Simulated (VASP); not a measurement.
## Ni: single point with revPBE

Crystal: Ni.

```
Ni
1.0
     2.46728    0.00000    0.00000
    -1.23364    2.13672    0.00000
     0.00000    0.00000    8.08382
Ni
4
Direct
  0.00000 0.00000 0.00000
  0.00000 0.00000 0.50000
  0.33333 0.66667 0.25000
  0.66667 0.33333 0.75000
```

This isn't the form of Ni at room conditions, which is fcc.

```json
{
 "Program": "VASP 6.6.1",
 "Task": "single point",
 "Functional": "revPBE",
 "Potentials or basis": "VASP PAW PBE potentials, release 64 (Ni)",
 "Cutoff": "520 eV",
 "k mesh": "16 × 16 × 5",
 "Occupations": "fermi-dirac, width 0.1 eV",
 "Spin": "no spin polarisation"
}
```

| Item | Value |
| --- | --- |
| Pressure | 8.5 GPa |
| Band gap on the k mesh | zero (bands 20 and 21 overlap by 0.59 eV) |

Stress tensor (GPa, compression positive):
```
8.56 0.00 0.00
0.00 8.56 0.00
0.00 0.00 8.48
```

Levels at points of the mesh, in eV from the Fermi level:
| k point | band 18 | band 19 | band 20 | band 21 | band 22 | band 23 |
| --- | --- | --- | --- | --- | --- | --- |
| (0.00, 0.00, 0.00) | -0.70 | -0.70 | -0.46 | -0.46 | -0.25 | -0.10 |
| (0.50, 0.00, 0.00) | 0.09 | 0.09 | 0.11 | 0.39 | 1.46 | 2.67 |

Run time: 3.4 min on 1 thread of AMD EPYC 7R13, on a shared host, peak memory 0.17 GiB.

Caveat: the cell stands under pressure; the PAW data sets were made with another functional, which shifts forces and pressure a little; the run has no spin polarisation. Spin polarisation is off, so any magnetic state and its effect on volume and gap are missing.
